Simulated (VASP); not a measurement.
# Ag (Fm-3m) in VASP: further runs

Ag is run at these levels: revPBE, r2SCAN; tasks: single point.

Everything below comes from runs of VASP 6.6.1. Logs are shortened: lines on timing, memory, paths and dates and some standing lists are left out, and cuts for length are marked.

## Step 1: The cell of the first run

The structure is cubic, space group Fm-3m (No. 225). The conventional cell has a = 3.146 Å, b = 3.146 Å, c = 3.146 Å, α = 90.00°, β = 90.00°, γ = 90.00°. Within 2.9 Å of Ag (site symmetry m-3m) lie 12 Ag at 2.22 Å.

## Step 2: Single point, revPBE

INCAR

```
ALGO = Normal ; EDIFF = 1E-6
ENCUT = 500 ; GGA = RE
GGA_COMPAT = F ; ISIF = 2
ISMEAR = 1 ; LASPH = T
LCHARG = F ; LREAL = F
LWAVE = F ; NBANDS = 12
NELM = 120 ; PREC = Accurate
SIGMA = 0.025
```

KPOINTS

```
k-points
0
Gamma
  18 18 18
```

POSCAR

```
Ag
1.0
    0.0000000000      1.5727852827      1.5727852827
    1.5727852827      0.0000000000      1.5727852827
    1.5727852827      1.5727852827      0.0000000000
Ag
1
Direct
    0.0000000000      0.0000000000      0.0000000000
```

Potentials or basis: VASP PAW PBE potentials, release 64 (Ag).

Command:

```bash
cat potpaw_PBE.64/Ag/POTCAR > POTCAR
mpirun -np 1 vasp_std > vasp.out
```

OUTCAR:

```text
EDIFF = 1E-6
   ENCUT = 500
   GGA = RE
   ISIF = 2
   ISMEAR = 1
   LASPH = T
   LREAL = F
   NELM = 120
   PREC = Accurate

 ion  position               nearest neighbor table
   1  0.000  0.000  0.000-

  LATTYP: Found a face centered cubic cell.
 ALAT       =     3.1455705654

  Lattice vectors:

 A1 = (   0.0000000000,   1.5727852827,   1.5727852827)
 A2 = (   1.5727852827,   0.0000000000,   1.5727852827)
 A3 = (   1.5727852827,   1.5727852827,   0.0000000000)

Analysis of symmetry for initial positions (statically):
=====================================================================
 Subroutine PRICEL returns:
 Original cell was already a primitive cell.

 Routine SETGRP: Setting up the symmetry group for a
 face centered cubic supercell.

 Subroutine GETGRP returns: Found 48 space group operations
 (whereof 48 operations were pure point group operations)
 out of a pool of 48 trial point group operations.

The static configuration has the point symmetry O_h .

Analysis of symmetry for dynamics (positions and initial velocities):
=====================================================================
 Subroutine PRICEL returns:
 Original cell was already a primitive cell.

 Routine SETGRP: Setting up the symmetry group for a
 face centered cubic supercell.

 Subroutine GETGRP returns: Found 48 space group operations
 (whereof 48 operations were pure point group operations)
 out of a pool of 48 trial point group operations.

The dynamic configuration has the point symmetry O_h .

 Subroutine INISYM returns: Found 48 space group operations
 (whereof 48 operations are pure point group operations),
 and found     1 'primitive' translations

----------------------------------------------------------------------------------------

                                     Primitive cell

  volume of cell :       7.7811

  direct lattice vectors                    reciprocal lattice vectors
     0.000000000  1.572785283  1.572785283    -0.317907349  0.317907349  0.317907349
     1.572785283  0.000000000  1.572785283     0.317907349 -0.317907349  0.317907349
     1.572785283  1.572785283  0.000000000     0.317907349  0.317907349 -0.317907349

  length of vectors
     2.224254277  2.224254277  2.224254277     0.550631681  0.550631681  0.550631681

  position of ions in fractional coordinates (direct lattice)
     0.000000000  0.000000000  0.000000000

  ion indices of the primitive-cell ions
   primitive index   ion index
                 1           1

----------------------------------------------------------------------------------------

 KPOINTS: k-points

Automatic generation of k-mesh.
 Grid dimensions read from file:
 generate k-points for:   18   18   18

 Generating k-lattice:

  Cartesian coordinates                     Fractional coordinates (reciprocal lattice)
    -0.017661519  0.017661519  0.017661519     0.055555556  0.000000000  0.000000000
     0.017661519 -0.017661519  0.017661519     0.000000000  0.055555556  0.000000000
     0.017661519  0.017661519 -0.017661519     0.000000000  0.000000000  0.055555556

  Length of vectors
     0.030590649  0.030590649  0.030590649

  Shift w.r.t. Gamma in fractional coordinates (k-lattice)
     0.000000000  0.000000000  0.000000000

 Subroutine IBZKPT returns following result:
 ===========================================

 Found    195 irreducible k-points:

 Following reciprocal coordinates:
            Coordinates               Weight
  0.000000  0.000000  0.000000      1.000000
  0.055556  0.000000  0.000000      8.000000
  0.111111  0.000000  0.000000      8.000000
  0.166667  0.000000  0.000000      8.000000
  0.222222  0.000000  0.000000      8.000000
  0.277778  0.000000  0.000000      8.000000
[... 16 lines left out ...]
 -0.277778  0.055556  0.000000     24.000000
 -0.222222  0.055556  0.000000     24.000000
 [... further k-points ...]
   k-points           NKPTS =    195   k-points in BZ     NKDIM =    195   number of bands    NBANDS=     12
   number of dos      NEDOS =    301   number of ions     NIONS =      1
   total plane-waves  NPLWV =   4096
   dimension x,y,z NGX =    16 NGY =   16 NGZ =   16
   dimension x,y,z NGXF=    32 NGYF=   32 NGZF=   32
   ions per type =               1
   NGX,Y,Z   is equivalent  to a cutoff of  11.96, 11.96, 11.96 a.u.
   NGXF,Y,Z  is equivalent  to a cutoff of  23.92, 23.92, 23.92 a.u.
 SYSTEM =  unknown system
   PREC   = accura    normal or accurate (medium, high low for compatibility)
   ISTART =      0    job   : 0-new  1-cont  2-samecut
   ICHARG =      2    charge: 1-file 2-atom 10-const
   ISPIN  =      1    spin polarized calculation?
   LNONCOLLINEAR =      F non collinear calculations
   LSORBIT =      F    spin-orbit coupling
   LASPH  =      T    aspherical Exc in radial PAW
   ENCUT  =  500.0 eV  36.75 Ry    6.06 a.u.   4.06  4.06  4.06*2*pi/ulx,y,z
   NELM   =    120;   NELMIN=  2; NELMDL= -5     # of ELM steps
   EDIFF  = 0.1E-05   stopping-criterion for ELM
   LREAL  =      F    real-space projection
   EDIFFG = 0.1E-04   stopping-criterion for IOM
   NSW    =      0    number of steps for IOM
   IBRION =     -1    ionic relax: 0-MD 1-quasi-New 2-CG
   NFREE  =      0    steps in history (QN), initial steepest desc. (CG)
   ISIF   =      2    stress and relaxation
   ISYM   =      2    0-nonsym 1-usesym 2-fastsym
   POTIM  = 0.5000    time-step for ionic-motion
   TEBEG  =    0.0;   TEEND  =   0.0 temperature during run
   PSTRESS=    0.0 pullay stress
   NELECT =      11.0000    total number of electrons
   NUPDOWN=      -1.0000    fix difference up-down
   EMIN   =  10.00;   EMAX   =-10.00  energy-range for DOS
   EFERMI =   0.00;   METHOD = LEGACY
   ISMEAR =     1;   SIGMA  =   0.03  broadening in eV -4-tet -1-fermi 0-gaus
   EFERMI_NEDOS =   21; number of points for ismear=-14 and -15
   IALGO  =     38    algorithm
   IMIX   =      4    mixing-type and parameters
     AMIX     =   0.40;   BMIX     =  1.00
     AMIX_MAG =   1.60;   BMIX_MAG =  1.00
  volume/ion in A,a.u.               =       7.78        52.51
  Fermi-wavevector in a.u.,A,eV,Ry     =   1.837355  3.472097 45.931521  3.375872
  Thomas-Fermi vector in A             =   2.890350
   LORBIT       =      0    0 simple, 1 ext, 2 COOP (PROOUT), +10 PAW based schemes
   GGA     = RE    functional components
   LHFCALC =     F    Hartree Fock is set to
   AEXX    =    0.0000 exact exchange contribution
   IVDW    =     0    specifies the selected vdW correction
   LEPSILON=     F    determine dielectric tensor
   LRPA    =     F    only Hartree local field effects (RPA)
 non-spin polarized calculation
 Methfessel and Paxton  Order N= 1 SIGMA  =   0.03
  energy-cutoff  :      500.00
  volume of cell :        7.78
 maximum number of plane-waves:       210
   NGX =  9   NGY =  9   NGZ =  9

 number of electron      10.9999994 magnetization

 Free energy of the ion-electron system (eV)
  ---------------------------------------------------
  ext. energy  EPLUGINS =         0.00000000
  ---------------------------------------------------
  free energy    TOTEN  =         7.89737692 eV

  energy without entropy =        7.89740299  energy(sigma->0) =        7.89738561

 E-fermi :  27.4708     XC(G=0): -17.5039

 val. band max:       27.4669506665   @ k =  -0.2222   0.2778   0.0556
 cond. band min:      27.5131632327   @ k =   0.5000   0.5000   0.0000
 fundamental gap:      0.0462125662
 Fermi energy:        27.4707611626

 k-point     1 :       0.0000    0.0000    0.0000
  band No.  band energies     occupation
      1      10.5364      2.00000
      2      15.5824      2.00000
      3      15.5824      2.00000
      4      15.5824      2.00000
      5      19.4866      2.00000
      6      19.4866      2.00000
      7      39.7864      0.00000
      8      48.7284      0.00000
      9      48.7284      0.00000
     10      48.7284      0.00000
     11      56.7050      0.00000
     12      59.1581      0.00000

 k-point     2 :       0.0556    0.0000    0.0000
  band No.  band energies     occupation
      1      10.7381      2.00000
      2      15.4780      2.00000
      3      15.6713      2.00000
      4      15.6713      2.00000
      5      19.4245      2.00000
      6      19.4245      2.00000
      7      40.1522      0.00000
      8      47.7970      0.00000
      9      49.0788      0.00000
     10      49.0788      0.00000
     11      57.8006      0.00000
     12      59.2594      0.00000

 k-point     3 :       0.1111    0.0000    0.0000
  band No.  band energies     occupation
      1      11.2858      2.00000
      2      15.2480      2.00000
      3      15.9032      2.00000
      4      15.9032      2.00000
      5      19.2871      2.00000
      6      19.2871      2.00000
      7      41.1558      0.00000
      8      45.9398      0.00000
      9      50.1022      0.00000
     10      50.1022      0.00000
     11      58.8514      0.00000
     12      60.6135      0.00000

 k-point     4 :       0.1667    0.0000    0.0000
  band No.  band energies     occupation
      1      11.9342      2.00000
      2      15.1938      2.00000
      3      16.1597      2.00000
      4      16.1597      2.00000
      5      19.2263      2.00000
      6      19.2263      2.00000
      7      42.3372      0.00000
      8      44.2557      0.00000
      9      51.7235      0.00000
     10      51.7235      0.00000
     11      58.8828      0.00000
     12      61.1240      0.00000

 k-point     5 :       0.2222    0.0000    0.0000
  band No.  band energies     occupation
      1      12.1883      2.00000
      2      15.8559      2.00000
      3      16.2551      2.00000
      4      16.2551      2.00000
      5      19.4571      2.00000
      6      19.4571      2.00000
      7      41.7022      0.00000
      8      44.5334      0.00000
      9      53.8344      0.00000
     10      53.8344      0.00000
     11      58.4209      0.00000
     12      59.5815      0.00000
[... 228 lines left out ...]
      1      11.2908      2.00000
      2      15.4210      2.00000
      3      15.6400      2.00000
      4      20.3212      2.00000
      5      21.5290      2.00000
      6      23.7311      2.00000
      7      38.0768      0.00000
      8      41.3558      0.00000
      9      51.0460      0.00000
     10      52.6414      0.00000
     11      58.9148      0.00000
     12      60.6292      0.00000

 k-point    22 :      -0.3333    0.0556    0.0000
  band No.  band energies     occupation
      1      11.6045      2.00000
      2      15.6824      2.00000
      3      15.8620      2.00000
      4      19.0172      2.00000
      5      20.6440      2.00000
      6      22.5250      2.00000
      7      38.9960      0.00000
      8      43.2799      0.00000
      9      52.5479      0.00000
     10      54.9134      0.00000
     11      57.7372      0.00000
     12      58.9342      0.00000

 k-point    23 :      -0.2778    0.0556    0.0000
  band No.  band energies     occupation
      1      11.9961      2.00000
      2      15.9534      2.00000
      3      16.1377      2.00000
      4      17.4541      2.00000
      5      19.7363      2.00000
      6      21.3790      2.00000
      7      40.1332      0.00000
      8      44.8388      0.00000
      9      54.4326      0.00000
     10      55.2613      0.00000
     11      57.0619      0.00000
     12      58.8463      0.00000

 k-point    24 :      -0.2222    0.0556    0.0000
  band No.  band energies     occupation
      1      12.3285      2.00000
      2      15.7440      2.00000
      3      16.3488      2.00000
      4      16.4395      2.00000
      5      19.0248      2.00000
      6      20.4368      2.00000
      7      41.4960      0.00000
      8      44.9501      0.00000
      9      53.1685      0.00000
     10      55.5318      0.00000
     11      56.5594      0.00000
     12      59.0364      0.00000

 [... further k-points ...]

------------------------ aborting loop because EDIFF is reached ----------------------------------------

  FORCE on cell =-STRESS in cart. coord.  units (eV):
  Direction    XX          YY          ZZ          XY          YZ          ZX
  --------------------------------------------------------------------------------------
  -------------------------------------------------------------------------------------
  Total       36.4572730     36.4572730     36.4572730     -0.0000000      0.0000000     -0.0000000
  in kB     7506.8278599   7506.8278599   7506.8278599     -0.0000000      0.0000000     -0.0000000
  external PRESSURE =    7506.8278599 kB  Pullay stress =       0.0000000 kB

 VOLUME and BASIS-vectors are now :
 -----------------------------------------------------------------------------
  energy-cutoff  :      500.00
  volume of cell :        7.78
      direct lattice vectors                 reciprocal lattice vectors
     0.000000000  1.572785283  1.572785283    -0.317907349  0.317907349  0.317907349
     1.572785283  0.000000000  1.572785283     0.317907349 -0.317907349  0.317907349
     1.572785283  1.572785283  0.000000000     0.317907349  0.317907349 -0.317907349

 POSITION                                       TOTAL-FORCE (eV/Angst)
 -----------------------------------------------------------------------------------
      0.00000      0.00000      0.00000         0.000000      0.000000     -0.000000
 -----------------------------------------------------------------------------------
    total drift:                                0.000000      0.000000     -0.000000

  FREE ENERGIE OF THE ION-ELECTRON SYSTEM (eV)
  ---------------------------------------------------
  free  energy   TOTEN  =         7.8973769209 eV

  energy  without entropy=        7.8974029859  energy(sigma->0) =        7.89738561
```

It took 7.4 s on 1 thread of Intel Xeon (Emerald Rapids), shared host; peak memory 0.13 GiB.

The run converged, but its numbers aren't listed here, since they failed a check.

Caveat: the cell stands under pressure; the PAW data sets were made with another functional, which shifts forces and pressure a little.

## Step 3: Single point, r2SCAN (13.83 Å³/atom)

This run uses another cell than the first one, of 13.83 Å³/atom.

POSCAR

```
Ag
1.0
    0.0000000000      1.9052936835      1.9052936835
    1.9052936835      0.0000000000      1.9052936835
    1.9052936835      1.9052936835      0.0000000000
Ag
1
Direct
    0.0000000000      0.0000000000      0.0000000000
```

INCAR.step1

```
SYSTEM = Ag
PREC     = Accurate       ! precision mode
ENCUT    = 550            ! plane-wave cutoff, eV
ISMEAR   = -1             ! smearing method
SIGMA    = 0.1            ! smearing width, eV
LREAL    = .FALSE.        ! projectors in reciprocal space
LASPH    = .TRUE.         ! aspherical terms in the spheres
NELM     = 120            ! most SCF steps
NBANDS   = 12             ! bands
GGA      = PE             ! functional
ALGO     = Normal         ! electronic algorithm
EDIFF    = 1E-5           ! SCF threshold, eV
LWAVE    = .TRUE.         ! write WAVECAR
LCHARG   = .FALSE.        ! write CHGCAR
GGA_COMPAT= .FALSE.
```

INCAR.step2

```
SYSTEM = Ag
PREC     = Accurate       ! precision mode
ENCUT    = 550            ! plane-wave cutoff, eV
EDIFF    = 1E-6           ! SCF threshold, eV
ISMEAR   = -1             ! smearing method
SIGMA    = 0.1            ! smearing width, eV
LREAL    = .FALSE.        ! projectors in reciprocal space
LASPH    = .TRUE.         ! aspherical terms in the spheres
NELM     = 120            ! most SCF steps
ALGO     = Normal         ! electronic algorithm
ISIF     = 2              ! what is computed and relaxed
LWAVE    = .FALSE.        ! write WAVECAR
LCHARG   = .TRUE.         ! write CHGCAR
METAGGA  = R2SCAN         ! meta-GGA
LMIXTAU  = .TRUE.       
LELF     = .TRUE.         ! ELF
LVHAR    = .TRUE.       
NBANDS   = 12             ! bands
ISTART   = 1            
GGA_COMPAT= .FALSE.
```

KPOINTS

```
Automatic mesh
0
G
  18 18 18
  0 0 0
```

Potentials or basis: VASP PAW PBE potentials, release 64 (Ag).

Command:

```bash
cat potpaw_PBE.64/Ag/POTCAR > POTCAR
cp INCAR.step1 INCAR
mpirun -np 1 vasp_std > vasp.out
cp INCAR.step2 INCAR
mpirun -np 1 vasp_std > vasp.out
```

Wall time 95 s (1 thread of Intel Xeon 8481C, shared host); peak memory 0.17 GiB.

Results (log left out):

```
Free energy            : -20.9858 eV
Pressure               : 44.4 GPa
Band gap on the k mesh : zero (an odd number of electrons rules out a gap without spin polarisation)
```

Levels at points of the mesh, in eV from the Fermi level:
```
           k point  band 2  band 3  band 4  band 5  band 6  band 7  band 8  band 9  band 10  band 11
(0.00, 0.00, 0.00)   -6.12   -6.12   -6.12   -4.61   -4.61   16.92   21.99   21.99    21.99    27.52
(0.50, 0.00, 0.00)   -6.18   -6.18   -3.43   -3.43   -1.04    5.05   16.19   20.87    20.87    26.96
(0.50, 0.50, 0.00)   -8.32   -3.48   -3.12   -3.12    1.48    8.80   12.25   12.25    20.48    20.86
```

Caveat: the cell stands under pressure; the PAW data sets were made with another functional, which shifts forces and pressure a little.

[end of part 1 of 2]

The gap in the log of VASP goes by the Fermi energy; the results here count the filled bands.